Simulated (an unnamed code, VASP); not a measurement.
## TiH in VASP and in the unnamed code

The input POSCAR:

```
TiH
1.0
    2.9474900000      0.0000000000      0.0000000000
    0.0000000000      2.9474900000      0.0000000000
    0.0000000000      0.0000000000      4.5681400000
Ti H
2 2
Direct
    0.5087100000      0.0064800000      0.5048300000
    0.9923500000      0.4862000000      0.0004100000
    0.0146500000      0.0155100000      0.2485000000
    0.0030900000      0.0058600000      0.7455500000
```

The input INCAR.step1:

```
PREC = Accurate
ENCUT = 520
ISMEAR = -1
SIGMA = 0.1
LREAL = F
LASPH = T
NELM = 60
NBANDS = 21
GGA = PE
ALGO = Normal
EDIFF = 1E-4
LWAVE = T
LCHARG = F
```

Contents of INCAR.step2:

```
PREC = Accurate
ENCUT = 520
EDIFF = 1E-6
ISMEAR = -1
SIGMA = 0.1
LREAL = F
LASPH = T
NELM = 60
ALGO = Normal
ISIF = 2
LWAVE = F
LCHARG = F
METAGGA = R2SCAN
LMIXTAU = T
NBANDS = 21
ISTART = 1
```

File KPOINTS:

```
Automatic mesh
0
Gamma
  5 5 4
```

Input for the unnamed code:

```yaml
crystal:
  lattice:
    - [2.94749, 0.0, 0.0]
    - [0.0, 2.94749, 0.0]
    - [0.0, 0.0, 4.56814]
  atoms:
    - { symbol: Ti, position: [0.50871, 0.00648, 0.50483] }
    - { symbol: Ti, position: [0.99235, 0.4862, 0.00041] }
    - { symbol: H, position: [0.01465, 0.01551, 0.2485] }
    - { symbol: H, position: [0.00309, 0.00586, 0.74555] }
basis:
  ecutwfc: 650.0
  xc_grid: 2
kpoints:
  mp_grid:
    grid: [5, 5, 4]
hamiltonian:
  xc: r2scan
scf:
  convergence:
    dr2_threshold: 1.0e-09
  occupations:
    method: fermi_dirac
output:
  forces: true
  stress: true
```

Alike in both runs: task single point; functional r2SCAN; k mesh 5 × 5 × 4; no spin polarisation.

|  | VASP | unnamed code |
| --- | --- | --- |
| version | VASP 6.6.1 | unnamed code |
| potentials or method | VASP PAW PBE potentials, release 64 (Ti_sv, H), cutoff 520 eV | plane waves, PAW |
| occupations | fermi-dirac, width 0.1 eV | fermi-dirac |
| valence electrons in the cell | 26 | 26 |

VASP gave:

* pressure (GPa): 0.4
* traceless stress, the component that is largest in VASP (GPa): 0.88
* rms of the force components (eV/Å): 0.319

Which values does the unnamed code return?

Pressure (GPa): 0.0; traceless stress, the component that is largest in VASP (GPa): 0.88; rms of the force components (eV/Å): 0.317.

VASP's potentials were made for PBE, not for r2SCAN. Atom by atom the forces differ by 0.003 eV/Å (rms over components). The unnamed code's warnings: stress scf threshold loose.

The k mesh is coarse, so the values compare programs but aren't converged.
